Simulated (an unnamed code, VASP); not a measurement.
Two plane-wave programs on AlIn2As3

INCAR

```
SYSTEM = AlIn2As3
PREC     = Accurate       ! precision mode
ENCUT    = 600            ! plane-wave cutoff, eV
EDIFF    = 1E-7           ! SCF threshold, eV
ISMEAR   = 0              ! smearing method
SIGMA    = 0.1            ! smearing width, eV
LREAL    = .FALSE.        ! projectors in reciprocal space
LASPH    = .TRUE.         ! aspherical terms in the spheres
NELM     = 80             ! most SCF steps
ALGO     = Fast           ! electronic algorithm
ISIF     = 3              ! what is computed and relaxed
LWAVE    = .FALSE.        ! write WAVECAR
LCHARG   = .FALSE.        ! write CHGCAR
GGA      = PE             ! functional
IBRION   = 2              ! ionic algorithm
NSW      = 100            ! ionic steps
EDIFFG   = -0.01          ! ionic threshold
KPAR     = 4
```

Contents of KPOINTS:

```
regular mesh
0
G
  12 12 2
  0 0 0
```

File POSCAR:

```
AlIn2As3
1.0
    4.2515236803      0.0000000000      0.0000000000
   -2.1257618402      3.6819275119      0.0000000000
    0.0000000000      0.0000000000     21.0196890367
Al In As
2 4 6
Direct
    0.3333333333      0.6666666667      0.6666420937
    0.6666666667      0.3333333333      0.1666420937
    0.3333333333      0.6666666667      0.0039605110
    0.3333333333      0.6666666667      0.3309997667
    0.6666666667      0.3333333333      0.5039605110
    0.6666666667      0.3333333333      0.8309997667
    0.3333333333      0.6666666667      0.1315962310
    0.3333333333      0.6666666667      0.4578751823
    0.3333333333      0.6666666667      0.7849262253
    0.6666666667      0.3333333333      0.2849262253
    0.6666666667      0.3333333333      0.6315962310
    0.6666666667      0.3333333333      0.9578751823
```

Input for the unnamed code:

```yaml
crystal:
  lattice:
    - [4.2515236803, 0.0, 0.0]
    - [-2.1257618402, 3.6819275119, 0.0]
    - [0.0, 0.0, 21.0196890367]
  atoms:
    - { symbol: Al, position: [0.3333333333, 0.6666666667, 0.6666420937] }
    - { symbol: Al, position: [0.6666666667, 0.3333333333, 0.1666420937] }
    - { symbol: In, position: [0.3333333333, 0.6666666667, 0.003960511] }
    - { symbol: In, position: [0.3333333333, 0.6666666667, 0.3309997667] }
    - { symbol: In, position: [0.6666666667, 0.3333333333, 0.503960511] }
    - { symbol: In, position: [0.6666666667, 0.3333333333, 0.8309997667] }
    - { symbol: As, position: [0.3333333333, 0.6666666667, 0.131596231] }
    - { symbol: As, position: [0.3333333333, 0.6666666667, 0.4578751823] }
    - { symbol: As, position: [0.3333333333, 0.6666666667, 0.7849262253] }
    - { symbol: As, position: [0.6666666667, 0.3333333333, 0.2849262253] }
    - { symbol: As, position: [0.6666666667, 0.3333333333, 0.631596231] }
    - { symbol: As, position: [0.6666666667, 0.3333333333, 0.9578751823] }
basis:
  ecutwfc: 420
kpoints:
  mp_grid: { grid: [12, 12, 2] }
hamiltonian:
  xc: pbe
scf:
  occupations: { method: gaussian, width: 0.1 }
output:
  forces: true
  stress: true
  eigenvalues: true
relax:
  adjacent_minimum: "off"
  f_tol: 0.01
  max_steps: 80
  cell: { stress_tol: 0.05 }
```

Alike in both runs: task relaxation of cell and atoms; functional PBE; k mesh 12 × 12 × 2; occupations gaussian, width 0.1 eV; no spin polarisation.

|  | VASP | unnamed code |
| --- | --- | --- |
| version | VASP 6.6.1 | unnamed code |
| potentials or method | VASP PAW PBE potentials, release 64 (Al, In_d, As) | scalar-relativistic, plane waves, PAW |
| plane-wave cutoff (eV) | 600 | 420 |
| valence electrons in the cell | 88 | 148 |

The unnamed code gave:

* relaxed volume (Å³/atom): 27.44
* relaxed length of the cell vector where the two differ most in proportion (Å): 21.025

**Question.** What did VASP give for the same quantities?

**Answer.** Relaxed volume (Å³/atom): 27.47; relaxed length of the cell vector where the two differ most in proportion (Å): 21.037.

VASP's potentials hold 88 valence electrons a cell and the unnamed code's 148, so a difference there can come from the potentials and not from the codes.

Time and hardware:

|  | unnamed code | VASP |
| --- | --- | --- |
| wall time | 7.7 min | not given |
| run on | 1 thread | 4 cores (one MPI rank each) |
| processor | Intel Xeon at 2.7 GHz | virtual AMD Turin |
| launch command | `dft run input.yaml --threads 1 --pin off --max-ram 2560MiB --backend cpu --events-out ev --progress --plain --runs-dir out` | `mpirun -np 4 vasp_std > vasp.out` |

Each time is that of a single run on a shared host, so it is rough. The unnamed code's time covers its whole relaxation, of 4 steps. The unnamed code was a development build. These times show the scale of the cost.
